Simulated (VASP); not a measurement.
The system is Sb2Pt.

```
Pt Sb
1.0
     6.44230    0.00000    0.00000
     0.00000    6.44230    0.00000
     0.00000    0.00000    6.44230
Pt Sb
4 8
Direct
  0.00000 0.50000 0.50000
  0.50000 0.50000 0.00000
  0.50000 0.00000 0.50000
  0.00000 0.00000 0.00000
  0.37530 0.12470 0.87530
  0.12470 0.87530 0.37530
  0.87530 0.37530 0.12470
  0.62470 0.62470 0.62470
  0.62470 0.87530 0.12470
  0.87530 0.12470 0.62470
  0.12470 0.62470 0.87530
  0.37530 0.37530 0.37530
```

```yaml
Program: VASP 6.6.1
Task: relaxation of cell and atoms
Functional: PBE
Potentials_or_basis: VASP PAW PBE potentials, release 64 (Pt, Sb)
Cutoff: 600 eV
k_mesh: 4 × 4 × 4
Occupations: fermi-dirac, width 0.05 eV
Spin: no spin polarisation
```

At the start: pressure 6.0 GPa; volume 22.28 Å³/atom.

Q: How do energy, volume and symmetry change on relaxing?

A: Over 6 steps the energy falls by 20.4 meV/atom and the volume is 23.41 Å³/atom (+5.1 %); space group Pa-3 (No. 205, to 0.1 Å) before and after.

The path:
```
step  energy change (eV)  largest force (eV/Å)  pressure (GPa)  volume (Å³)
   1              0.0000                0.1573            5.97       267.38
   2              0.1566                0.0753           -6.06       300.79
   3             -0.2447                0.0426           -0.09       281.28
   4             -0.2448                0.0446            0.02       281.00
   5             -0.2453                0.0189            0.02       280.95
   6             -0.2454                0.0007            0.03       280.92
```

Final structure:
```xyz
12
Lattice="6.5493 0.0000 0.0000 0.0000 6.5493 0.0000 0.0000 0.0000 6.5493" Properties=species:S:1:pos:R:3 pbc="T T T"
Pt    0.0000    3.2746    3.2746
Pt    3.2746    3.2746    0.0000
Pt    3.2746    0.0000    3.2746
Pt    0.0000    0.0000    0.0000
Sb    2.4541    0.8205    5.7288
Sb    0.8205    5.7288    2.4541
Sb    5.7288    2.4541    0.8205
Sb    4.0951    4.0951    4.0951
Sb    4.0951    5.7288    0.8205
Sb    5.7288    0.8205    4.0951
Sb    0.8205    4.0951    5.7288
Sb    2.4541    2.4541    2.4541
```

The PBE cell relaxation behind this (12 atoms in its input) took 7.5 min (wall time) on one MPI rank of AMD EPYC 9R45 (Zen 5). Command: `mpirun -np 1 vasp_std > vasp.out`. The host was shared with other jobs, which can slow a run.
